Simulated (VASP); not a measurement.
Crystal: NiSb.

```
Sb Ni
1.0
     4.05804    0.00000    0.00000
    -2.02902    3.51437    0.00000
     0.00000    0.00000    5.35571
Sb Ni
2 2
Direct
  0.33333 0.66667 0.25000
  0.66667 0.33333 0.75000
  0.00000 0.00000 0.00000
  0.00000 0.00000 0.50000
```

- Program: VASP 6.6.1
- Task: relaxation of cell and atoms
- Functional: r2SCAN
- Potentials or basis: VASP PAW PBE potentials, release 64 (Sb, Ni)
- Cutoff: 600 eV
- k mesh: 6 × 6 × 4
- Occupations: gaussian, width 0.1 eV
- Spin: no spin polarisation

At the start: pressure -10.1 GPa; volume 19.10 Å³/atom.

How do energy, volume and symmetry change on relaxing?

Over 5 steps the energy falls by 67.9 meV/atom and the volume is 17.13 Å³/atom (-10.3 %); space group P6_3/mmc (No. 194, to 0.1 Å) before and after.

Step by step:
```
step  energy change (eV)  largest force (eV/Å)  pressure (GPa)  volume (Å³)
   1              0.0000                0.0000          -10.08        76.38
   2             -0.1236                0.0000           10.63        63.85
   3             -0.2709                0.0000           -0.19        68.69
   4             -0.2709                0.0000            0.00        68.54
   5             -0.2718                0.0000            0.16        68.52
```

Final structure:
```
Sb Ni
1.0
     3.91823    0.00000    0.00000
    -1.95911    3.39328    0.00000
     0.00000    0.00000    5.15346
Sb Ni
2 2
Cartesian
  0.0000 2.2622 1.2884
  1.9591 1.1311 3.8651
  -1.9591 3.3933 0.0000
  -1.9591 3.3933 2.5767
```

Caveat: the PAW data sets were made with another functional, which shifts forces and pressure a little.

The r2SCAN cell relaxation behind this (4 atoms in its input) took 3.9 min of wall time on one MPI rank of Intel Xeon 6975P-C (Granite Rapids). Command: `mpirun -np 1 vasp_std > vasp.out`. The host was shared with other jobs, which can slow a run.
